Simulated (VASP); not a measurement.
Here is a VASP 6.6.1 calculation.

INCAR

```
  PREC = Accurate
  ENCUT = 520
  EDIFF = 1E-6
  ISMEAR = 0
  SIGMA = 0.1
  LREAL = False
  LASPH = True
  NELM = 100
  ALGO = Normal
  ISIF = 2
  LWAVE = False
  LCHARG = False
  GGA = PE
  NBANDS = 12
```

KPOINTS

```
Automatic mesh
0
Gamma
  6 6 4
```

File POSCAR:

```
H2Os
1.0
    2.4857583387      0.0000000000      0.0000000000
    0.0000000000      2.4857583387      0.0000000000
    0.0000000000      0.0000000000      4.6256937135
H Os
2 1
Direct
    0.5000000000      0.5000000000      0.3949403004
    0.5000000000      0.5000000000      0.6050596996
    0.5000000000      0.5000000000      0.0000000000
```

Potentials or basis: VASP PAW PBE potentials, release 64 (H, Os).

Run with:

```sh
$ cat potpaw_PBE.64/H/POTCAR potpaw_PBE.64/Os/POTCAR > POTCAR
$ mpirun -np 1 vasp_std > vasp.out
```

**Question.** Predict the pressure.

**Answer.** -0.1 GPa.

**Question.** Estimate the band gap on the k mesh.

**Answer.** Zero (bands 5 and 6 overlap by 4.04 eV).

**Question.** Predict the largest force.

**Answer.** 0.035 eV/Å.

Stress tensor (GPa, compression positive):
```
-0.32  0.00  0.00
 0.00 -0.32  0.00
 0.00  0.00  0.24
```

Caveat: the k points lie up to 0.42 Å⁻¹ apart, too coarse for converged energies and pressures of a metal; spin-orbit coupling is left out, which moves the levels of the heavy elements.

The PBE single point behind this (3 atoms in its input) took 6.1 s (wall time) on one MPI rank of Intel Xeon 8481C. The host was shared with other jobs.
